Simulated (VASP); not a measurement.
Input of a VASP 6.6.1 run:

The input POSCAR:

```
TiN
1.0
    0.0000000000      2.1577534987      2.1577534987
    2.1577534987      0.0000000000      2.1577534987
    2.1577534987      2.1577534987      0.0000000000
Ti N
1 1
Direct
    0.0000000000      0.0000000000      0.0000000000
    0.5000000000      0.5000000000      0.5000000000
```

Contents of INCAR.step1:

```
PREC = Accurate
ENCUT = 1460
ISMEAR = 0
SIGMA = 0.1
LREAL = F
LASPH = T
NELM = 120
NBANDS = 16
GGA = PE
ALGO = Normal
EDIFF = 1E-5
LWAVE = T
LCHARG = F
GGA_COMPAT = F
```

Contents of INCAR.step2:

```
PREC = Accurate
ENCUT = 1460
EDIFF = 1E-6
ISMEAR = 0
SIGMA = 0.1
LREAL = F
LASPH = T
NELM = 120
ALGO = Normal
ISIF = 2
LWAVE = F
LCHARG = F
METAGGA = R2SCAN
LMIXTAU = T
NBANDS = 16
ISTART = 1
GGA_COMPAT = F
```

KPOINTS

```
regular mesh
0
Gamma
  18 18 18
```

Potentials or basis: VASP PAW PBE potentials, release 64 (Ti_sv, N_h).

Command:

```bash
$ cat potpaw_PBE.64/Ti_sv/POTCAR potpaw_PBE.64/N_h/POTCAR > POTCAR
$ cp INCAR.step1 INCAR
$ mpirun -np 1 vasp_std > vasp.out
$ cp INCAR.step2 INCAR
$ mpirun -np 1 vasp_std > vasp.out
```

Predict the band gap on the k mesh.

zero (an odd number of electrons rules out a gap without spin polarisation).

Estimate the pressure.

-14.0 GPa.

Caveat: the cell stands under tension; the PAW data sets were made with another functional, which shifts forces and pressure a little; an odd number of electrons without spin polarisation forces a metal; a magnetic or distorted state may lie lower.

Run time: the r2SCAN single point behind this (2 atoms in its input) took 13 min on one MPI rank of Intel Xeon Platinum 8488C (Sapphire Rapids). The host was shared with other jobs.
